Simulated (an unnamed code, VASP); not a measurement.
## AlAs in VASP and in the unnamed code

File INCAR:

```
  PREC = Accurate
  ENCUT = 500
  EDIFF = 1E-7
  ISMEAR = 0
  SIGMA = 0.02
  LREAL = False
  LASPH = True
  NELM = 120
  ALGO = Normal
  ISIF = 3
  LWAVE = False
  LCHARG = False
  IBRION = 2
  NSW = 100
  EDIFFG = -0.002
  GGA_COMPAT = False
  NELMIN = 4
```

Contents of KPOINTS:

```
Automatic mesh
0
Gamma
  8 8 8
```

Contents of POSCAR:

```
AlAs
1.0
    0.0000000000      2.8379008000      2.8379008000
    2.8379008000      0.0000000000      2.8379008000
    2.8379008000      2.8379008000      0.0000000000
Al As
1 1
Direct
    0.0000000000      0.0000000000      0.0000000000
    0.2500000000      0.2500000000      0.2500000000
```

Input for the unnamed code:

```yaml
crystal:
  lattice:
    - [0.0, 2.8379008, 2.8379008]
    - [2.8379008, 0.0, 2.8379008]
    - [2.8379008, 2.8379008, 0.0]
  atoms:
    - { symbol: Al, position: [0.0, 0.0, 0.0] }
    - { symbol: As, position: [0.25, 0.25, 0.25] }
basis:
  ecutwfc: 420
kpoints:
  mp_grid: { grid: [8, 8, 8] }
hamiltonian:
  xc: lda
  pseudopotentials: { kind: paw, paw: { folder: soft_1 } }
scf:
  occupations: { method: gaussian, width: 0.02 }
output:
  forces: true
  stress: true
  eigenvalues: true
relax:
  adjacent_minimum: "off"
  f_tol: 0.002
  max_steps: 80
  cell: { stress_tol: 0.02 }
```

Alike in both runs: task relaxation of cell and atoms; functional LDA; k mesh 8 × 8 × 8; occupations gaussian, width 0.02 eV; no spin polarisation.

```csv
,VASP,unnamed code
version,VASP 6.6.1,unnamed code
potentials or method,"VASP PAW LDA potentials, release 64 (Al, As), cutoff 500 eV","scalar-relativistic, plane waves, PAW"
valence electrons in the cell,8,18
```

|  | VASP | unnamed code | unnamed code less VASP |
| --- | --- | --- | --- |
| gap on the k mesh at the Fermi level, each at its own relaxed structure (eV) | 1.32 | 1.32 | +0.006 |
| relaxed volume (Å³/atom) | 22.40 | 22.29 | -0.107 |
| relaxed cell length with the largest relative difference (Å) | 3.986 | 3.980 | -0.0063 |

LDA's correlation is that of Perdew and Zunger in VASP and of Perdew and Wang (1992) in the unnamed code. VASP's potentials hold 8 valence electrons a cell and the unnamed code's 18, so a difference there can come from the potentials and not from the codes.

Time and hardware:

- unnamed code: 4.4 s of wall time on 2 threads of an Arm Neoverse V1, started by `dft run input.yaml --threads 2 --pin off --max-ram 5120MiB --backend cpu --events-out ev --progress --plain --runs-dir out`.

Each time is that of a single run on a shared host, so it is rough. The unnamed code's time covers its whole relaxation, of 4 steps. The unnamed code was a development build.
